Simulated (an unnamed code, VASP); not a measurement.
Mn3Sn: VASP beside the unnamed code

```
Mn Sn
1.0
     0.00000    3.17561    3.17561
     3.17561    0.00000    3.17561
     3.17561    3.17561    0.00000
Mn Sn
3 1
Direct
  0.75000 0.75000 0.75000
  0.25000 0.25000 0.25000
  0.50000 0.50000 0.50000
  0.00000 0.00000 0.00000
```

Alike in both runs: functional r2SCAN; k mesh 6 × 6 × 6; occupations gaussian, width 0.1 eV; collinear spin.

The unnamed code relaxed the structure, and its values are those at the end. VASP's run is a single point on that final structure, the one shown.

|  | VASP | unnamed code |
| --- | --- | --- |
| version | VASP 6.6.1 | unnamed code |
| potentials or method | VASP PAW PBE potentials, release 64 (Mn_pv, Sn_d) | scalar-relativistic, plane waves, PAW |
| plane-wave cutoff (eV) | 520 | 500 |
| valence electrons in the cell | 53 | 59 |

|  | VASP | unnamed code | unnamed code less VASP |
| --- | --- | --- | --- |
| gap on the k mesh at the Fermi level (eV) | none | none | - |
| pressure (GPa) | 0.5 | 0.2 | -0.33 |
| net moment per atom (μB) | 2.70 | 2.69 | -0.005 |
| size of the moment on the site where the two differ most (μB) | 0.18 | 0.11 | -0.071 |

VASP's potentials were made for PBE, not for r2SCAN. Site moments also hang on the region over which each program counts them. A gap of «none» marks a metal or a gap that the smearing closes. VASP's potentials hold 53 valence electrons a cell and the unnamed code's 59, so a difference there can come from the potentials and not from the codes.

Time and hardware:

- unnamed code: 33 s of wall time on 1 thread of an Intel Xeon 6975P-C (Granite Rapids), started by `dft run input.yaml --threads 1 --pin off --max-ram 3072MiB --backend cpu --events-out ev --progress --plain --runs-dir out`.

Each run was timed once on a host shared with other jobs, which can slow it. The unnamed code's time covers its whole relaxation, of 4 steps. The unnamed code was a development build. These times show the scale of the cost.
